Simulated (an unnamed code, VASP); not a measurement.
## ZrSc3: VASP beside the unnamed code

```xyz
8
Lattice="6.0042 0.0000 0.0000 -3.0021 5.1998 0.0000 0.0000 0.0000 4.8193" Properties=species:S:1:pos:R:3 pbc="T T T"
Zr    0.0000    3.4666    1.2048
Zr    3.0021    1.7333    3.6145
Sc    3.0021    3.4631    1.2048
Sc   -1.4981    4.3315    3.6145
Sc    1.5041    0.8684    1.2048
Sc    0.0000    1.7367    3.6145
Sc    4.5002    0.8684    1.2048
Sc    1.4981    4.3315    3.6145
```

Alike in both runs: task relaxation of cell and atoms; functional PBE; k mesh 3 × 3 × 4; occupations gaussian, width 0.1 eV; no spin polarisation.

```csv
,VASP,unnamed code
version,VASP 6.6.1,unnamed code
potentials or method,"VASP PAW PBE potentials, release 64 (Zr_sv, Sc_sv)","scalar-relativistic, plane waves, PAW"
plane-wave cutoff (eV),600,420
valence electrons in the cell,90,90
```

```tsv
	VASP	unnamed code	unnamed code less VASP
gap on the k mesh at the Fermi level, each at its own relaxed structure (eV)	none	none	-
relaxed volume (Å³/atom)	24.10	24.12	+0.019
relaxed length of the cell vector where the two differ most in proportion (Å)	5.119	5.140	+0.0215
```

A gap of «none» marks a metal or a gap that the smearing closes.

The k mesh is coarse, so the values compare programs but aren't converged. Noted on VASP's run: the volume moved by over 15 %.

Time and hardware:

- unnamed code: 29 s of wall time on 1 thread of an Arm Neoverse V1, started by `dft run input.yaml --threads 1 --pin off --max-ram 2560MiB --backend cpu --events-out ev --progress --plain --runs-dir out`.

Each time is that of a single run on a host shared with other jobs, which can slow it. The unnamed code's time covers its whole relaxation, of 5 steps. The unnamed code was a development build. These times show the scale of the cost.
